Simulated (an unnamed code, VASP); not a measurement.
## Two plane-wave programs on CuO

```
Cu O
1.0
     0.00000   -2.11656   -2.11656
    -2.11656    0.00000   -2.11656
     2.11656    2.11656   -4.23312
Cu O
2 2
Cartesian
  0.0233 -0.0336 -4.1419
  0.0233 2.0829 -6.2584
  -0.0233 0.0336 -6.4409
  -0.0233 0.0336 -2.2078
```

Alike in both runs: functional PBE; k mesh 10 × 10 × 6; occupations fermi-dirac, width 0.05 eV; no spin polarisation; Hubbard terms Cu d U = 5.3 eV.

```csv
,VASP,unnamed code
version,VASP 6.6.1,unnamed code
potentials or method,"VASP PAW PBE potentials, release 64 (Cu, O)",unnamed-code PAW
plane-wave cutoff (eV),520,420
valence electrons in the cell,34,50
task,single point,band structure
```

```tsv
	VASP	unnamed code	unnamed code less VASP
gap on the k mesh at the Fermi level (eV)	none	none	-
pressure (GPa)	1.3	8.4	+7.08
traceless stress, the component that is largest in VASP (GPa)	3.89	4.85	+0.961
rms of the force components (eV/Å)	0.664	0.779	+0.1157
```

The programs project onto different local orbitals, so the same U acts differently, and such runs can settle in different states. Atom by atom the forces differ by 0.116 eV/Å (rms over components). A gap of «none» marks a metal or a gap that the smearing closes. VASP's potentials hold 34 valence electrons a cell and the unnamed code's 50, so a difference there can come from the potentials and not from the codes.

Run times:

- unnamed code: 30 s of wall time on 2 threads of an Arm Neoverse V2, started by `dft run input.yaml --threads 2 --pin off --max-ram 5632MiB --backend cpu --events-out ev --progress --plain --runs-dir out`.

Each time is that of a single run on a host shared with other jobs, which can slow it. A time includes anything else that the run computed. The unnamed code was a development build. These times show the scale of the cost.
